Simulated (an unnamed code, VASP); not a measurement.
**Two plane-wave programs on BN**

```xyz
4
Lattice="2.3060 0.0000 0.0000 -1.1530 2.1550 0.0000 0.0000 0.0000 5.7808" Properties=species:S:1:pos:R:3 pbc="T T T"
B     0.0000    1.4032    1.4452
B     1.1530    0.7517    4.3356
N     0.0000    1.4997    4.3356
N     1.1530    0.6553    1.4452
```

Change from the starting cell: normal strain along x -0.0733, normal strain along z -0.1100.

Alike in both runs: functional LDA; k mesh 12 × 12 × 4; occupations gaussian, width 0.05 eV; no spin polarisation.

The unnamed code relaxed the structure, and its values are those at the end. VASP's run is a single point on that final structure, the one shown.

```csv
,VASP,unnamed code
version,VASP 6.6.1,unnamed code
potentials or method,"VASP PAW LDA potentials, release 64 (B, N), cutoff 520 eV","scalar-relativistic, plane waves, PAW"
valence electrons in the cell,16,16
```

```csv
,VASP,unnamed code,unnamed code less VASP
gap on the k mesh at the Fermi level (eV),3.59,3.61,+0.014
least direct gap on the mesh (eV),4.22,4.23,+0.014
pressure (GPa),41.7,40.9,-0.76
```

LDA's correlation is that of Perdew and Zunger in VASP and of Perdew and Wang (1992) in the unnamed code. Both programs put the cell under a high pressure, so it lies far from rest at this level. The unnamed code's warnings: stress scf threshold loose.

How long it took:

- unnamed code: 9.4 s of wall time on 1 thread of an Intel Xeon 6975P-C (Granite Rapids), started by `dft run input.yaml --threads 1 --pin off --max-ram 2048MiB --backend cpu --events-out ev --progress --plain --runs-dir out`.

Each run was timed once on a shared host, so it is rough. The unnamed code's time covers its whole relaxation, of 5 steps. The unnamed code was a development build. These times show the scale of the cost.
